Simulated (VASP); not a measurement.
# RbBr in VASP: notebook

Runs on RbBr. Level: HSE06. Tasks: single point.

Everything below comes from runs of VASP 6.6.1. Logs are shortened: lines on timing, memory, paths and dates and some standing lists are left out, and cuts for length are marked.

**1. The cell of the first run**

Symmetry: Pm-3m, No. 221, cubic system. The conventional cell has a = 4.320 Å, b = 4.320 Å, c = 4.320 Å, α = 90.00°, β = 90.00°, γ = 90.00°. Rb (site symmetry m-3m) has 8 Br at 3.74 Å and 6 Rb at 4.32 Å within 4.9 Å. Br (site symmetry m-3m) has 8 Rb at 3.74 Å and 6 Br at 4.32 Å within 4.9 Å.

**2. Single point, HSE06 (strain +4.8%)**

POSCAR

```
RbBr
1.0
    4.3201552879      0.0000000000      0.0000000000
    0.0000000000      4.3201552879      0.0000000000
    0.0000000000      0.0000000000      4.3201552879
Rb Br
1 1
Direct
    0.0000000000      0.0000000000      0.0000000000
    0.5000000000      0.5000000000      0.5000000000
```

INCAR.step1

```
SYSTEM = RbBr
PREC = Accurate
ENCUT = 520
EDIFF = 1E-5
ISMEAR = 0
SIGMA = 0.01
LREAL = .False.
LASPH = .True.
NELM = 100
ALGO = Normal
ISIF = 2
LWAVE = .True.
LCHARG = .False.
GGA = PE
NBANDS = 15
```

INCAR.step2

```
SYSTEM = RbBr
PREC = Accurate
ENCUT = 520
EDIFF = 1E-6
ISMEAR = 0
SIGMA = 0.01
LREAL = .False.
LASPH = .True.
NELM = 100
ALGO = Normal
ISIF = 2
LWAVE = .False.
LCHARG = .False.
GGA = PE
LHFCALC = .True.
HFSCREEN = 0.2079
PRECFOCK = Normal
ISTART = 1
NBANDS = 15
```

KPOINTS

```
Automatic mesh
0
Gamma
  4 4 4
  0 0 0
```

Potentials or basis: VASP PAW PBE potentials, release 64 (Rb_sv, Br).

Command:

```
cat potpaw_PBE.64/Rb_sv/POTCAR potpaw_PBE.64/Br/POTCAR > POTCAR
cp INCAR.step1 INCAR
mpirun -np 1 vasp_std > vasp.out
cp INCAR.step2 INCAR
mpirun -np 1 vasp_std > vasp.out
```

OUTCAR:

```text
SYSTEM = RbBr
   PREC = Accurate
   ENCUT = 520
   EDIFF = 1E-6
   ISMEAR = 0
   LREAL = .False.
   LASPH = .True.
   NELM = 100
   ISIF = 2
   GGA = PE
   LHFCALC = .True.
   HFSCREEN = 0.2079
   PRECFOCK = Normal
   ISTART = 1

 ion  position               nearest neighbor table
   1  0.000  0.000  0.000-   2 3.74   2 3.74   2 3.74   2 3.74   2 3.74   2 3.74   2 3.74   2 3.74

   2  0.500  0.500  0.500-   1 3.74   1 3.74   1 3.74   1 3.74   1 3.74   1 3.74   1 3.74   1 3.74

  LATTYP: Found a simple cubic cell.
 ALAT       =     4.3201552879

  Lattice vectors:

 A1 = (   4.3201552879,   0.0000000000,   0.0000000000)
 A2 = (   0.0000000000,   4.3201552879,   0.0000000000)
 A3 = (   0.0000000000,   0.0000000000,   4.3201552879)

Analysis of symmetry for initial positions (statically):
=====================================================================
 Subroutine PRICEL returns:
 Original cell was already a primitive cell.

 Routine SETGRP: Setting up the symmetry group for a
 simple cubic supercell.

 Subroutine GETGRP returns: Found 48 space group operations
 (whereof 48 operations were pure point group operations)
 out of a pool of 48 trial point group operations.

The static configuration has the point symmetry O_h .

Analysis of symmetry for dynamics (positions and initial velocities):
=====================================================================
 Subroutine PRICEL returns:
 Original cell was already a primitive cell.

 Routine SETGRP: Setting up the symmetry group for a
 simple cubic supercell.

 Subroutine GETGRP returns: Found 48 space group operations
 (whereof 48 operations were pure point group operations)
 out of a pool of 48 trial point group operations.

The dynamic configuration has the point symmetry O_h .

 Subroutine INISYM returns: Found 48 space group operations
 (whereof 48 operations are pure point group operations),
 and found     1 'primitive' translations

----------------------------------------------------------------------------------------

                                     Primitive cell

  volume of cell :      80.6303

  direct lattice vectors                    reciprocal lattice vectors
     4.320155288  0.000000000  0.000000000     0.231473161  0.000000000  0.000000000
     0.000000000  4.320155288  0.000000000     0.000000000  0.231473161  0.000000000
     0.000000000  0.000000000  4.320155288     0.000000000  0.000000000  0.231473161

  length of vectors
     4.320155288  4.320155288  4.320155288     0.231473161  0.231473161  0.231473161

  position of ions in fractional coordinates (direct lattice)
     0.000000000  0.000000000  0.000000000
     0.500000000  0.500000000  0.500000000

  ion indices of the primitive-cell ions
   primitive index   ion index
                 1           1
                 2           2

----------------------------------------------------------------------------------------

 KPOINTS: Automatic mesh

Automatic generation of k-mesh.
 Grid dimensions read from file:
 generate k-points for:    4    4    4

 Generating k-lattice:

  Cartesian coordinates                     Fractional coordinates (reciprocal lattice)
     0.057868290  0.000000000  0.000000000     0.250000000  0.000000000  0.000000000
     0.000000000  0.057868290  0.000000000     0.000000000  0.250000000  0.000000000
     0.000000000  0.000000000  0.057868290     0.000000000  0.000000000  0.250000000

  Length of vectors
     0.057868290  0.057868290  0.057868290

  Shift w.r.t. Gamma in fractional coordinates (k-lattice)
     0.000000000  0.000000000  0.000000000

 Subroutine IBZKPT returns following result:
 ===========================================

 Found     10 irreducible k-points:

 Following reciprocal coordinates:
            Coordinates               Weight
  0.000000  0.000000  0.000000      1.000000
  0.250000  0.000000  0.000000      6.000000
  0.500000  0.000000  0.000000      3.000000
  0.250000  0.250000  0.000000     12.000000
  0.500000  0.250000  0.000000     12.000000
  0.500000  0.500000  0.000000      3.000000
  0.250000  0.250000  0.250000      8.000000
  0.500000  0.250000  0.250000     12.000000
  0.500000  0.500000  0.250000      6.000000
  0.500000  0.500000  0.500000      1.000000
   k-points           NKPTS =     10   k-points in BZ     NKDIM =     64   number of bands    NBANDS=     15
   number of dos      NEDOS =    301   number of ions     NIONS =      2
   total plane-waves  NPLWV =  32768
   dimension x,y,z NGX =    32 NGY =   32 NGZ =   32
   dimension x,y,z NGXF=    64 NGYF=   64 NGZF=   64
   ions per type =               1   1
   NGX,Y,Z   is equivalent  to a cutoff of  12.31, 12.31, 12.31 a.u.
   NGXF,Y,Z  is equivalent  to a cutoff of  24.63, 24.63, 24.63 a.u.
 SYSTEM =  RbBr
   PREC   = accura    normal or accurate (medium, high low for compatibility)
   ISTART =      1    job   : 0-new  1-cont  2-samecut
   ICHARG =      0    charge: 1-file 2-atom 10-const
   ISPIN  =      1    spin polarized calculation?
   LNONCOLLINEAR =      F non collinear calculations
   LSORBIT =      F    spin-orbit coupling
   LASPH  =      T    aspherical Exc in radial PAW
   ENCUT  =  520.0 eV  38.22 Ry    6.18 a.u.   8.03  8.03  8.03*2*pi/ulx,y,z
   NELM   =    100;   NELMIN=  2; NELMDL=  0     # of ELM steps
   EDIFF  = 0.1E-05   stopping-criterion for ELM
   LREAL  =      F    real-space projection
   EDIFFG = 0.1E-04   stopping-criterion for IOM
   NSW    =      0    number of steps for IOM
   IBRION =     -1    ionic relax: 0-MD 1-quasi-New 2-CG
   NFREE  =      0    steps in history (QN), initial steepest desc. (CG)
   ISIF   =      2    stress and relaxation
   ISYM   =      3    0-nonsym 1-usesym 2-fastsym
   POTIM  = 0.5000    time-step for ionic-motion
   TEBEG  =    0.0;   TEEND  =   0.0 temperature during run
   PSTRESS=    0.0 pullay stress
   NELECT =      16.0000    total number of electrons
   NUPDOWN=      -1.0000    fix difference up-down
   EMIN   =  10.00;   EMAX   =-10.00  energy-range for DOS
   EFERMI =   0.00;   METHOD = LEGACY
   ISMEAR =     0;   SIGMA  =   0.01  broadening in eV -4-tet -1-fermi 0-gaus
   EFERMI_NEDOS =   21; number of points for ismear=-14 and -15
   IALGO  =     38    algorithm
   IMIX   =      1    mixing-type and parameters
     AMIX     =   0.40;   BMIX     =  1.00
     AMIX_MAG =   1.60;   BMIX_MAG =  1.00
  volume/ion in A,a.u.               =      40.32       272.06
  Fermi-wavevector in a.u.,A,eV,Ry     =   0.954880  1.804462 12.405735  0.911796
  Thomas-Fermi vector in A             =   2.083667
   LORBIT       =      0    0 simple, 1 ext, 2 COOP (PROOUT), +10 PAW based schemes
   GGA     = PE    functional components
   LHFCALC =     T    Hartree Fock is set to
   PRECFOCK=normal    Normal, Fast or Accurate (Low or Medium for compatibility)
   ENCUT4O =  -1.0   cutoff for four orbital integrals eV
   NKREDX  =     1    reduce k-point grid by
   NKREDY  =     1    reduce k-point grid by
   NKREDZ  =     1    reduce k-point grid by
   AEXX    =    0.2500 exact exchange contribution
   HFSCREEN=    0.2079 screening length (either q_TF or 0.3 A-1)
   HFSCREENC=   0.2079 screening length for correlation (either q_TF or 0.3 A-1)
   ENCUTFOCK=  -1.0 apply spherical cutoff to Coloumb kernel
   IVDW    =     0    specifies the selected vdW correction
   LEPSILON=     F    determine dielectric tensor
   LRPA    =     F    only Hartree local field effects (RPA)
 non-spin polarized calculation
 Gauss-broadening in eV      SIGMA  =   0.01
  energy-cutoff  :      520.00
  volume of cell :       80.63
 maximum number of plane-waves:      2192
  NGX = 28; NGY = 28; NGZ = 28

 number of electron      15.9999996 magnetization

 Free energy of the ion-electron system (eV)
  ---------------------------------------------------
  ext. energy  EPLUGINS =         0.00000000
  ---------------------------------------------------
  free energy    TOTEN  =        -6.93435834 eV

  energy without entropy =       -6.93435834  energy(sigma->0) =       -6.93435834

 E-fermi :  -1.9796     XC(G=0):  -6.1767

 val. band max:       -2.0985617276   @ k =   0.5000   0.5000   0.0000
 cond. band min:       2.7096997910   @ k =   0.0000   0.0000   0.0000
 fundamental gap:      4.8082615187
 Fermi energy:        -1.9795637298

 k-point     1 :       0.0000    0.0000    0.0000
  band No.  band energies     occupation
      1     -29.1639      2.00000
      2     -15.5550      2.00000
      3     -12.0007      2.00000
      4     -12.0007      2.00000
      5     -12.0007      2.00000
      6      -2.2508      2.00000
      7      -2.2508      2.00000
      8      -2.2508      2.00000
      9       2.7097      0.00000
     10       4.7577      0.00000
     11       4.7577      0.00000
     12       8.8793      0.00000
     13       8.8793      0.00000
     14       8.8793      0.00000
     15      11.4350      0.00000

 k-point     2 :       0.2500    0.0000    0.0000
  band No.  band energies     occupation
      1     -29.1580      2.00000
      2     -15.5437      2.00000
      3     -12.0545      2.00000
      4     -11.9858      2.00000
      5     -11.9858      2.00000
      6      -2.9805      2.00000
      7      -2.2609      2.00000
      8      -2.2609      2.00000
      9       3.8619      0.00000
     10       5.1902      0.00000
     11       5.7136      0.00000
     12       8.6413      0.00000
     13       8.6413      0.00000
     14       9.1801      0.00000
     15       9.3875      0.00000

 k-point     3 :       0.5000    0.0000    0.0000
  band No.  band energies     occupation
      1     -29.1520      2.00000
      2     -15.5335      2.00000
      3     -12.1032      2.00000
      4     -11.9707      2.00000
      5     -11.9707      2.00000
      6      -3.5498      2.00000
      7      -2.2721      2.00000
      8      -2.2721      2.00000
      9       5.5732      0.00000
     10       5.9710      0.00000
     11       6.0734      0.00000
     12       7.7494      0.00000
     13       8.6646      0.00000
     14       8.6646      0.00000
     15       9.5926      0.00000

 k-point     4 :       0.2500    0.2500    0.0000
  band No.  band energies     occupation
      1     -29.1522      2.00000
      2     -15.5080      2.00000
      3     -12.1032      2.00000
      4     -12.0393      2.00000
      5     -11.9731      2.00000
      6      -2.9642      2.00000
      7      -2.7037      2.00000
      8      -2.2243      2.00000
      9       4.4908      0.00000
     10       5.4930      0.00000
     11       6.4505      0.00000
     12       7.7762      0.00000
     13       7.9261      0.00000
     14       8.8176      0.00000
     15       9.2945      0.00000
[... 55 lines left out ...]
 k-point     8 :       0.5000    0.2500    0.2500
  band No.  band energies     occupation
      1     -29.1409      2.00000
      2     -15.4218      2.00000
      3     -12.1644      2.00000
      4     -12.0803      2.00000
      5     -12.0625      2.00000
      6      -3.2138      2.00000
      7      -2.7679      2.00000
      8      -2.6235      2.00000
      9       5.5653      0.00000
     10       6.2540      0.00000
     11       6.2729      0.00000
     12       7.5627      0.00000
     13       7.6898      0.00000
     14       8.0901      0.00000
     15      10.5925      0.00000

 k-point     9 :       0.5000    0.5000    0.2500
  band No.  band energies     occupation
      1     -29.1354      2.00000
      2     -15.3696      2.00000
      3     -12.1787      2.00000
      4     -12.1787      2.00000
      5     -12.0527      2.00000
      6      -3.1244      2.00000
      7      -3.1244      2.00000
      8      -2.6996      2.00000
      9       5.2745      0.00000
     10       6.5446      0.00000
     11       6.8656      0.00000
     12       6.8656      0.00000
     13       8.5384      0.00000
     14       8.5384      0.00000
     15      10.4921      0.00000

 k-point    10 :       0.5000    0.5000    0.5000
  band No.  band energies     occupation
      1     -29.1300      2.00000
      2     -15.3304      2.00000
      3     -12.1525      2.00000
      4     -12.1525      2.00000
      5     -12.1525      2.00000
      6      -3.1954      2.00000
      7      -3.1954      2.00000
      8      -3.1954      2.00000
      9       6.8464      0.00000
     10       6.8464      0.00000
     11       6.8464      0.00000
     12       8.0122      0.00000
     13       8.0122      0.00000
     14       8.0122      0.00000
     15      10.6107      0.00000

------------------------ aborting loop because EDIFF is reached ----------------------------------------

  FORCE on cell =-STRESS in cart. coord.  units (eV):
  Direction    XX          YY          ZZ          XY          YZ          ZX
  --------------------------------------------------------------------------------------
  -------------------------------------------------------------------------------------
  Total       -0.6248090     -0.6248090     -0.6248090      0.0000000     -0.0000000     -0.0000000
  in kB      -12.4153738    -12.4153738    -12.4153738      0.0000000     -0.0000000     -0.0000000
  external PRESSURE =     -12.4153738 kB  Pullay stress =       0.0000000 kB

 VOLUME and BASIS-vectors are now :
 -----------------------------------------------------------------------------
  energy-cutoff  :      520.00
  volume of cell :       80.63
      direct lattice vectors                 reciprocal lattice vectors
     4.320155288  0.000000000  0.000000000     0.231473161  0.000000000  0.000000000
     0.000000000  4.320155288  0.000000000     0.000000000  0.231473161  0.000000000
     0.000000000  0.000000000  4.320155288     0.000000000  0.000000000  0.231473161

 POSITION                                       TOTAL-FORCE (eV/Angst)
 -----------------------------------------------------------------------------------
      0.00000      0.00000      0.00000         0.000000      0.000000      0.000000
      2.16008      2.16008      2.16008         0.000000      0.000000      0.000000
 -----------------------------------------------------------------------------------
    total drift:                               -0.000000     -0.000000     -0.000000

  FREE ENERGIE OF THE ION-ELECTRON SYSTEM (eV)
  ---------------------------------------------------
  free  energy   TOTEN  =        -6.9343583409 eV

  energy  without entropy=       -6.9343583409  energy(sigma->0) =       -6.93435834
```

It took 8.8 min on 1 thread of Intel Xeon Platinum 8259CL at 2.50GHz (Skylake/Cascade Lake), shared host; peak memory 0.3 GiB.

What came out:

* Free energy: -6.9344 eV
* Pressure: -1.2 GPa
* Band gap on the k mesh: 4.81 eV (least direct gap 4.96 eV)

Levels at points of the mesh, in eV from the valence-band top:
| k point | band 4 | band 5 | band 6 | band 7 | band 8 | band 9 | band 10 | band 11 | band 12 | band 13 |
| --- | --- | --- | --- | --- | --- | --- | --- | --- | --- | --- |
| (0.00, 0.00, 0.00) | -9.90 | -9.90 | -0.15 | -0.15 | -0.15 | 4.81 | 6.86 | 6.86 | 10.98 | 10.98 |
| (0.50, 0.00, 0.00) | -9.87 | -9.87 | -1.45 | -0.17 | -0.17 | 7.67 | 8.07 | 8.17 | 9.85 | 10.76 |
| (0.50, 0.50, 0.00) | -10.11 | -9.85 | -0.96 | -0.96 | 0.00 | 6.38 | 7.30 | 9.13 | 9.13 | 11.08 |
| (0.50, 0.50, 0.50) | -10.05 | -10.05 | -1.10 | -1.10 | -1.10 | 8.95 | 8.95 | 8.95 | 10.11 | 10.11 |

Caveat: the cell differs from its parent crystal (strain +4.8%); the PAW data sets were made with another functional, which shifts forces and pressure a little.

**3. Single point, HSE06 (biaxial xy strain -1.6%)**

POSCAR

```
RbBr
1.0
    4.0603273326      0.0000000000      0.0000000000
    0.0000000000      4.0603273326      0.0000000000
    0.0000000000      0.0000000000      4.1242532581
Rb Br
1 1
Direct
    0.0000000000      0.0000000000      0.0000000000
    0.5000000000      0.5000000000      0.5000000000
```

INCAR.step1

```
  ALGO = Normal
  EDIFF = 1E-5
  ENCUT = 520
  GGA = PE
  ISIF = 2
  ISMEAR = 0
  LASPH = True
  LCHARG = False
  LREAL = False
  LWAVE = True
  NBANDS = 15
  NELM = 60
  PREC = Accurate
  SIGMA = 0.01
```

INCAR.step2

```
  ALGO = Normal
  EDIFF = 1E-6
  ENCUT = 520
  GGA = PE
  HFSCREEN = 0.2079
  ISIF = 2
  ISMEAR = 0
  ISTART = 1
  LASPH = True
  LCHARG = False
  LHFCALC = True
  LREAL = False
  LWAVE = False
  NBANDS = 15
  NELM = 60
  PREC = Accurate
  PRECFOCK = Normal
  SIGMA = 0.01
```

KPOINTS

```
k-points
0
Gamma
  4 4 4
```

Potentials or basis: VASP PAW PBE potentials, release 64 (Rb_sv, Br).

Command:

```
cat potpaw_PBE.64/Rb_sv/POTCAR potpaw_PBE.64/Br/POTCAR > POTCAR
cp INCAR.step1 INCAR
mpirun -np 1 vasp_std > vasp.out
cp INCAR.step2 INCAR
mpirun -np 1 vasp_std > vasp.out
```

It took 7.2 min on 1 thread of Intel Xeon Platinum 8259CL at 2.50GHz (Skylake/Cascade Lake), shared host; peak memory 0.29 GiB.

The run converged. Its results:

```yaml
Free_energy: -6.9544 eV
Pressure: 1.1 GPa
Band_gap_on_the_k_mesh: 5.36 eV (least direct gap 5.52 eV)
```

Stress tensor (GPa, compression positive):
```
1.24 0.00 0.00
0.00 1.24 0.00
0.00 0.00 0.74
```

Levels at points of the mesh, in eV from the valence-band top:
```
           k point  band 5  band 6  band 7  band 8  band 9  band 10  band 11  band 12
(0.00, 0.00, 0.00)   -9.61   -0.25   -0.16   -0.16    5.36     6.67     6.73    11.43
(0.50, 0.00, 0.00)   -9.55   -1.93   -0.34   -0.24    8.17     8.47     9.17     9.90
(0.50, 0.50, 0.00)   -9.52   -1.20   -1.20   -0.07    6.51     7.38     9.19     9.19
(0.00, 0.00, 0.50)   -9.56   -1.92   -0.26   -0.26    8.13     8.45     9.06     9.93
(0.50, 0.00, 0.50)   -9.52   -1.22   -1.17    0.00    6.47     7.51     9.32     9.38
(0.50, 0.50, 0.50)   -9.84   -1.54   -1.54   -1.51    9.50     9.57     9.57    10.85
```

Caveat: the cell differs from its parent crystal (biaxial xy strain -1.6%); the PAW data sets were made with another functional, which shifts forces and pressure a little.
